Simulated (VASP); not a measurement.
A run of VASP 6.6.1 is set up as follows.

The input INCAR:

```
SYSTEM = RaCl2
PREC     = Accurate       ! precision mode
ENCUT    = 600            ! plane-wave cutoff, eV
EDIFF    = 1E-6           ! SCF threshold, eV
ISMEAR   = 0              ! smearing method
SIGMA    = 0.02           ! smearing width, eV
LREAL    = .FALSE.        ! projectors in reciprocal space
LASPH    = .TRUE.         ! aspherical terms in the spheres
NELM     = 100            ! most SCF steps
ALGO     = Normal         ! electronic algorithm
ISIF     = 4              ! what is computed and relaxed
LWAVE    = .FALSE.        ! write WAVECAR
LCHARG   = .FALSE.        ! write CHGCAR
GGA      = PE             ! functional
IVDW     = 12             ! dispersion correction
IBRION   = 2              ! ionic algorithm
NSW      = 60             ! ionic steps
EDIFFG   = -0.005         ! ionic threshold
```

The input KPOINTS:

```
regular mesh
0
G
  6 6 4
  0 0 0
```

The input POSCAR:

```
RaCl2
1.0
    4.8832792668     -0.0000000001      0.0000000000
   -2.4416396333      4.2290438989      0.0000000000
    0.0000000000      0.0000000000      6.3816744857
Ra Cl
1 2
Direct
    0.0000000000      0.0000000000      0.0000000000
    0.3333333333      0.6666666667      0.2126081467
    0.6666666667      0.3333333333      0.7873918533
```

Potentials or basis: VASP PAW PBE potentials, release 64 (Ra_sv, Cl).

Command:

```sh
$ cat potpaw_PBE.64/Ra_sv/POTCAR potpaw_PBE.64/Cl/POTCAR > POTCAR
$ mpirun -np 1 vasp_std > vasp.out
```

Q: What does it give for the band gap on the k mesh?

A: 4.78 eV.

Q: What does it give for the dispersion energy per atom?

A: -0.154 eV.

Forces on the atoms (eV/Å):
```
Ra   0.000  0.000  0.000
Cl   0.000  0.000  0.002
Cl   0.000  0.000 -0.002
```

Caveat: spin-orbit coupling is left out, which moves the levels of the heavy elements. A k mesh can miss the band edges.

Cost: the PBE+D3(BJ) cell relaxation behind this (3 atoms in its input) needed 5.5 min of wall time on one MPI rank of Intel Xeon Platinum 8488C (Sapphire Rapids). The host was shared, so the time is rough.
